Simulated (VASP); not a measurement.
Set up this calculation in VASP 6.6.1, as the native input.

```yaml
Task: relaxation of the atoms
Functional: PBE
Potentials_or_basis: VASP PAW PBE potentials, release 64 (Sn_d, S)
Cutoff: 450 eV
k_mesh: 14 × 14 × 8
Occupations: fermi-dirac, width 0.02 eV
Spin: no spin polarisation
Dipole_correction: no
Further_INCAR_settings: ALGO = Normal; EDIFF = 1e-07; IBRION = 2; EDIFFG = -0.02; NSW = 80
```

The structure of SnS2 lies in POSCAR:

```
SnS2
1.0
    3.6288748679      0.0000000000      0.0000000000
   -1.8144374340      3.1426978228      0.0000000000
    0.0000000000      0.0000000000      5.4961599942
Sn S
1 2
Direct
    0.0000000000      0.0000000000      0.0000000000
    0.6666666667      0.3333333333      0.7286993890
    0.3333333333      0.6666666667      0.2713006110
```

These files were run (other wordings do the same):

INCAR

```
SYSTEM = SnS2
PREC = Accurate
ENCUT = 450
EDIFF = 1E-7
ISMEAR = -1
SIGMA = 0.02
LREAL = .FALSE.
LASPH = .TRUE.
NELM = 120
ALGO = Normal
ISIF = 2
LWAVE = .FALSE.
LCHARG = .FALSE.
GGA = PE
IBRION = 2
NSW = 80
EDIFFG = -0.02
GGA_COMPAT = .FALSE.
NELMIN = 4
```

KPOINTS

```
Automatic mesh
0
G
  14 14 8
  0 0 0
```

Potentials or basis: VASP PAW PBE potentials, release 64 (Sn_d, S).

Run with:

```console
$ cat potpaw_PBE.64/Sn_d/POTCAR potpaw_PBE.64/S/POTCAR > POTCAR
$ mpirun -np 1 vasp_std > vasp.out
```

Results of the run:

```
Energy gained by relaxing    : 0.9 meV/atom
Ionic steps                  : 3
Pressure after relaxing      : 5.9 GPa
Largest force after relaxing : 0.005 eV/Å
Band gap on the k mesh       : 1.00 eV (least direct gap 1.61 eV)
```

Caveat: spin-orbit coupling is left out, which moves the levels of the heavy elements.

It took 4.5 min on 1 thread of Oxide Virtual Turin-like Processor (shared host), peak memory 0.25 GiB.
